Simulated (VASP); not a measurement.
# TiS2 (P-3m1) in VASP: a series of runs

Runs on TiS2. Level: LDA. Tasks: single point.

All numbers are computed with VASP 6.6.1; they aren't measurements. Logs are shortened: lines on timing, memory, paths and dates and some standing lists are left out, and cuts for length are marked.

**1. The cell of the first run**

Symmetry: P-3m1, No. 164, trigonal system. The conventional cell has a = 3.435 Å, b = 3.435 Å, c = 5.733 Å, α = 90.00°, β = 90.00°, γ = 120.00°. Ti (site symmetry -3m) has 6 S at 2.45 Å within 3.2 Å. S (site symmetry 3m) has 3 Ti at 2.45 Å within 3.2 Å.

**2. Single point, LDA (volume scaled by 1.02)**

Contents of INCAR:

```
SYSTEM = TiS2
PREC = Accurate
ENCUT = 500
EDIFF = 1E-6
ISMEAR = -1
SIGMA = 0.05
LREAL = .False.
LASPH = .True.
NELM = 120
ALGO = Normal
ISIF = 2
LWAVE = .False.
LCHARG = .False.
GGA = CA
NBANDS = 19
GGA_COMPAT = .False.
```

Contents of KPOINTS:

```
Automatic mesh
0
Gamma
  9 9 5
  0 0 0
```

Contents of POSCAR:

```
TiS2
1.0
    3.4345966850      0.0000000000      0.0000000000
   -1.7172983425      2.9744479810      0.0000000000
    0.0000000000      0.0000000000      5.7327163309
Ti S
1 2
Direct
    0.0000000000      0.0000000000      0.0000000000
    0.6666666667      0.3333333333      0.7500000000
    0.3333333333      0.6666666667      0.2500000000
```

Potentials or basis: VASP PAW LDA potentials, release 64 (Ti_sv, S).

On the command line:

```
cat potpaw_LDA.64/Ti_sv/POTCAR potpaw_LDA.64/S/POTCAR > POTCAR
mpirun -np 1 vasp_std > vasp.out
```

OUTCAR:

```text
SYSTEM = TiS2
   PREC = Accurate
   ENCUT = 500
   EDIFF = 1E-6
   ISMEAR = -1
   LREAL = .False.
   LASPH = .True.
   NELM = 120
   ISIF = 2
   GGA = CA

 ion  position               nearest neighbor table
   1  0.000  0.000  0.000-   2 2.45   3 2.45   2 2.45   3 2.45   2 2.45   3 2.45
   2  0.667  0.333  0.750-   1 2.45   1 2.45   1 2.45
   3  0.333  0.667  0.250-   1 2.45   1 2.45   1 2.45

  LATTYP: Found a hexagonal cell.
 ALAT       =     3.4345966850
 C/A-ratio  =     1.6691090270

  Lattice vectors:

 A1 = (   3.4345966850,   0.0000000000,   0.0000000000)
 A2 = (  -1.7172983425,   2.9744479810,   0.0000000000)
 A3 = (   0.0000000000,   0.0000000000,   5.7327163309)

Analysis of symmetry for initial positions (statically):
=====================================================================
 Subroutine PRICEL returns:
 Original cell was already a primitive cell.

 Routine SETGRP: Setting up the symmetry group for a
 hexagonal supercell.

 Subroutine GETGRP returns: Found 12 space group operations
 (whereof 12 operations were pure point group operations)
 out of a pool of 24 trial point group operations.

The static configuration has the point symmetry D_3d.

Analysis of symmetry for dynamics (positions and initial velocities):
=====================================================================
 Subroutine PRICEL returns:
 Original cell was already a primitive cell.

 Routine SETGRP: Setting up the symmetry group for a
 hexagonal supercell.

 Subroutine GETGRP returns: Found 12 space group operations
 (whereof 12 operations were pure point group operations)
 out of a pool of 24 trial point group operations.

The dynamic configuration has the point symmetry D_3d.

 Subroutine INISYM returns: Found 12 space group operations
 (whereof 12 operations are pure point group operations),
 and found     1 'primitive' translations

----------------------------------------------------------------------------------------

                                     Primitive cell

  volume of cell :      58.5656

  direct lattice vectors                    reciprocal lattice vectors
     3.434596685  0.000000000  0.000000000     0.291155001  0.168098418  0.000000000
    -1.717298342  2.974447981  0.000000000     0.000000000  0.336196836  0.000000000
[... 78 lines left out ...]
   PREC   = accura    normal or accurate (medium, high low for compatibility)
   ISTART =      0    job   : 0-new  1-cont  2-samecut
   ICHARG =      2    charge: 1-file 2-atom 10-const
   ISPIN  =      1    spin polarized calculation?
   LNONCOLLINEAR =      F non collinear calculations
   LSORBIT =      F    spin-orbit coupling
   LASPH  =      T    aspherical Exc in radial PAW
   ENCUT  =  500.0 eV  36.75 Ry    6.06 a.u.   6.26  6.26 10.45*2*pi/ulx,y,z
   NELM   =    120;   NELMIN=  2; NELMDL= -5     # of ELM steps
   EDIFF  = 0.1E-05   stopping-criterion for ELM
   LREAL  =      F    real-space projection
   EDIFFG = 0.1E-04   stopping-criterion for IOM
   NSW    =      0    number of steps for IOM
   IBRION =     -1    ionic relax: 0-MD 1-quasi-New 2-CG
   NFREE  =      0    steps in history (QN), initial steepest desc. (CG)
   ISIF   =      2    stress and relaxation
   ISYM   =      2    0-nonsym 1-usesym 2-fastsym
   POTIM  = 0.5000    time-step for ionic-motion
   TEBEG  =    0.0;   TEEND  =   0.0 temperature during run
   PSTRESS=    0.0 pullay stress
   NELECT =      24.0000    total number of electrons
   NUPDOWN=      -1.0000    fix difference up-down
   EMIN   =  10.00;   EMAX   =-10.00  energy-range for DOS
   EFERMI =   0.00;   METHOD = LEGACY
   ISMEAR =    -1;   SIGMA  =   0.05  broadening in eV -4-tet -1-fermi 0-gaus
   EFERMI_NEDOS =   21; number of points for ismear=-14 and -15
   IALGO  =     38    algorithm
   IMIX   =      4    mixing-type and parameters
     AMIX     =   0.40;   BMIX     =  1.00
     AMIX_MAG =   1.60;   BMIX_MAG =  1.00
  volume/ion in A,a.u.               =      19.52       131.74
  Fermi-wavevector in a.u.,A,eV,Ry     =   1.215993  2.297893 20.118103  1.478639
  Thomas-Fermi vector in A             =   2.351362
   LORBIT       =      0    0 simple, 1 ext, 2 COOP (PROOUT), +10 PAW based schemes
   GGA     = CA    functional components
   LHFCALC =     F    Hartree Fock is set to
   AEXX    =    0.0000 exact exchange contribution
   IVDW    =     0    specifies the selected vdW correction
   LEPSILON=     F    determine dielectric tensor
   LRPA    =     F    only Hartree local field effects (RPA)
 non-spin polarized calculation
  energy-cutoff  :      500.00
  volume of cell :       58.57
 maximum number of plane-waves:      1509
 NGX is ok and might be reduce to    28
   NGX = 13   NGY = 13   NGZ = 21

 number of electron      24.0000000 magnetization

 Free energy of the ion-electron system (eV)
  ---------------------------------------------------
  ext. energy  EPLUGINS =         0.00000000
  ---------------------------------------------------
  free energy    TOTEN  =       -21.89294367 eV

  energy without entropy =      -21.88685943  energy(sigma->0) =      -21.88990155

 E-fermi :   5.0164     XC(G=0): -10.3523

 val. band max:        4.9896432309   @ k =   0.1111  -0.0000   0.0000
 cond. band min:       5.0252139335   @ k =   0.0000   0.0000   0.0000
 fundamental gap:      0.0355707026
 Fermi energy:         5.0163770761

 k-point     1 :       0.0000    0.0000    0.0000
  band No.  band energies     occupation
      1     -51.9314      2.00000
      2     -28.5385      2.00000
      3     -28.5014      2.00000
      4     -28.5014      2.00000
      5      -8.5320      2.00000
      6      -6.8920      2.00000
[... 505 lines left out ...]
      6      -6.8061      2.00000
[... 11 lines left out ...]
     18      12.6733      0.00000
     19      12.8735      0.00000

 [... further k-points ...]
[... 5 lines left out ...]
  --------------------------------------------------------------------------------------
  -------------------------------------------------------------------------------------
  Total       -3.0605943     -3.0605943     -2.4918967      0.0000000      0.0000000      0.0000000
  in kB      -83.7285887    -83.7285887    -68.1707441      0.0000000      0.0000000      0.0000000
  external PRESSURE =     -78.5426405 kB  Pullay stress =       0.0000000 kB

 VOLUME and BASIS-vectors are now :
 -----------------------------------------------------------------------------
  energy-cutoff  :      500.00
  volume of cell :       58.57
      direct lattice vectors                 reciprocal lattice vectors
     3.434596685  0.000000000  0.000000000     0.291155001  0.168098418  0.000000000
    -1.717298342  2.974447981  0.000000000     0.000000000  0.336196836  0.000000000
     0.000000000  0.000000000  5.732716331     0.000000000  0.000000000  0.174437377

 POSITION                                       TOTAL-FORCE (eV/Angst)
 -----------------------------------------------------------------------------------
      0.00000      0.00000      0.00000         0.000000      0.000000      0.000000
      1.71730      0.99148      4.29954         0.000000     -0.000000      0.616338
     -0.00000      1.98297      1.43318        -0.000000      0.000000     -0.616338
 -----------------------------------------------------------------------------------
    total drift:                               -0.000000     -0.000000     -0.000000

  FREE ENERGIE OF THE ION-ELECTRON SYSTEM (eV)
  ---------------------------------------------------
  free  energy   TOTEN  =       -21.8929436674 eV

  energy  without entropy=      -21.8868594299  energy(sigma->0) =      -21.88990155
```

stdout:

```text
POSCAR found type information on POSCAR TiS
 POSCAR found :  2 types and       3 ions
 scaLAPACK will be used
 LDA part: xc-table for (Slater(with rela. corr.)+CA(PZ))
 , standard interpolation
 POSCAR, INCAR and KPOINTS ok, starting setup
 FFT: planning ... GRIDC
 FFT: planning ... GRID_SOFT
 FFT: planning ... GRID
 WAVECAR not read
 entering main loop
```

It took 54 s on 1 thread of Intel Xeon 6975P-C, shared host; peak memory 0.18 GiB.

What came out:

```
Free energy            : -21.8929 eV
Pressure               : -7.9 GPa
Largest force          : 0.616 eV/Å
Band gap on the k mesh : zero (band 12 reaches 5.12 eV, above the bottom of band 13 at 4.96 eV)
```

Forces in eV/Å, atoms in the order of the input:
```
Ti   0.000  0.000  0.000
S    0.000  0.000  0.616
S    0.000  0.000 -0.616
```

Stress tensor (GPa, compression positive):
```
-8.37  0.00  0.00
 0.00 -8.37  0.00
 0.00  0.00 -6.82
```

[end of part 1 of 2]
